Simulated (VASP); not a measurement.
Here is a VASP 6.6.1 calculation.

File INCAR:

```
SYSTEM = AlGa3As4
  PREC = Accurate
  ENCUT = 520
  EDIFF = 1E-8
  ISMEAR = 0
  SIGMA = 0.01
  LREAL = .False.
  LASPH = .True.
  NELM = 100
  ALGO = Normal
  ISIF = 2
  LWAVE = .False.
  LCHARG = .False.
  GGA = CA
  LEFG = .True.
  NBANDS = 41
```

Contents of KPOINTS:

```
Automatic mesh
0
Gamma
  6 6 6
  0 0 0
```

Contents of POSCAR:

```
AlGa3As4
1.0
    5.6103668955      0.0000000000      0.0000000000
    0.0000000000      5.6103668955      0.0000000000
    0.0000000000      0.0000000000      5.6103668955
Al Ga As
1 3 4
Direct
    0.0000000000      0.0000000000      0.0000000000
    0.5000000000      0.5000000000      0.0000000000
    0.5000000000      0.0000000000      0.5000000000
    0.0000000000      0.5000000000      0.5000000000
    0.7498036472      0.7498036472      0.2501963528
    0.7498036472      0.2501963528      0.7498036472
    0.2501963528      0.7498036472      0.7498036472
    0.2501963528      0.2501963528      0.2501963528
```

Potentials or basis: VASP PAW LDA potentials, release 64 (Al, Ga_d, As).

The run is started by

```bash
$ cat potpaw_LDA.64/Al/POTCAR potpaw_LDA.64/Ga_d/POTCAR potpaw_LDA.64/As/POTCAR > POTCAR
$ mpirun -np 1 vasp_std > vasp.out
```

Problem. What does it give for the band gap on the k mesh?

Solution. 0.85 eV.

Problem. Estimate the pressure.

Solution. 0.3 GPa.

Electric field gradients, principal values (V/Å²):
| atom | least | middle | greatest (by size) |
| --- | --- | --- | --- |
| 1 Al | 0.000 | 0.000 | 0.000 |
| 2 Ga | -0.126 | -0.126 | 0.253 |
| 3 Ga | -0.126 | -0.126 | 0.253 |
| 4 Ga | -0.126 | -0.126 | 0.253 |
| 5 As | 24.321 | 24.321 | -48.643 |
| 6 As | 24.321 | 24.321 | -48.643 |
| 7 As | 24.321 | 24.321 | -48.643 |
| 8 As | 24.321 | 24.321 | -48.643 |

Caveat: without QUAD_EFG the Cq values of the log hold for a quadrupole moment of 1 mb, not for the nuclei. A k mesh can miss the band edges.

The VASP run behind this (8 atoms in its input) took 84 s of wall time on one MPI rank of Intel Xeon 6975P-C (Granite Rapids). The host was shared with other jobs.
